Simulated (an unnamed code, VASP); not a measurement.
Two plane-wave programs on BiPO

The input INCAR:

```
SYSTEM = BiPO
PREC = Accurate
ENCUT = 600
EDIFF = 1E-6
ISMEAR = 0
SIGMA = 0.1
LREAL = .False.
LASPH = .True.
NELM = 100
ALGO = Normal
ISIF = 3
LWAVE = .False.
LCHARG = .False.
GGA = PE
IVDW = 12
IBRION = 2
NSW = 100
EDIFFG = -0.01
```

KPOINTS

```
Automatic mesh
0
Gamma
  15 15 8
  0 0 0
```

POSCAR

```
BiPO
1.0
    3.4502185396      0.0000000000      0.0000000000
   -1.7251092698      2.9879769039      0.0000000000
    0.0000000000      0.0000000000      5.5003324188
Bi P O
1 1 1
Direct
    0.6666666667      0.3333333333      0.6324327586
    0.0000000000      0.0000000000      0.0289531650
    0.3333333333      0.6666666667      0.4146693665
```

Input for the unnamed code:

```yaml
crystal:
  lattice:
    - [3.4502185396, 0.0, 0.0]
    - [-1.7251092698, 2.9879769039, 0.0]
    - [0.0, 0.0, 5.5003324188]
  atoms:
    - { symbol: Bi, position: [0.6666666667, 0.3333333333, 0.6324327586] }
    - { symbol: P, position: [0.0, 0.0, 0.028953165] }
    - { symbol: O, position: [0.3333333333, 0.6666666667, 0.4146693665] }
basis:
  ecutwfc: 420
kpoints:
  mp_grid: { grid: [15, 15, 8] }
hamiltonian:
  xc: pbe
  dispersion: d3bj
scf:
  occupations: { method: gaussian, width: 0.1 }
output:
  forces: true
  stress: true
  eigenvalues: true
relax:
  adjacent_minimum: "off"
  f_tol: 0.01
  max_steps: 80
  cell: { stress_tol: 0.05 }
```

Alike in both runs: task relaxation of cell and atoms; functional PBE; dispersion D3(BJ); k mesh 15 × 15 × 8; occupations gaussian, width 0.1 eV; no spin polarisation.

```csv
,VASP,unnamed code
version,VASP 6.6.1,unnamed code
potentials or method,"VASP PAW PBE potentials, release 64 (Bi_d, P, O), cutoff 600 eV","scalar-relativistic, plane waves, PAW"
valence electrons in the cell,26,26
```

The unnamed code gave:

```
gap on the k mesh at the Fermi level, each at its own relaxed structure (eV) : none
relaxed volume (Å³/atom)                                                     : 19.68
relaxed length of the cell vector where the two differ most (Å)              : 5.815
```

Q: Estimate VASP's values.

A: gap on the k mesh at the Fermi level, each at its own relaxed structure (eV): none; relaxed volume (Å³/atom): 19.50; relaxed length of the cell vector where the two differ most (Å): 5.748.

A gap of «none» marks a metal or a gap that the smearing closes.

Spin-orbit coupling is off throughout.

Run times:

- unnamed code: 93 s of wall time on 1 thread of an Intel Xeon 6975P-C (Granite Rapids), started by `dft run input.yaml --threads 1 --pin off --max-ram 2048MiB --backend cpu --events-out ev --progress --plain --runs-dir out`.

Each run was timed once on a shared host, so it is rough. The unnamed code's time covers its whole relaxation, of 10 steps. The unnamed code was a development build. These times show the scale of the cost.
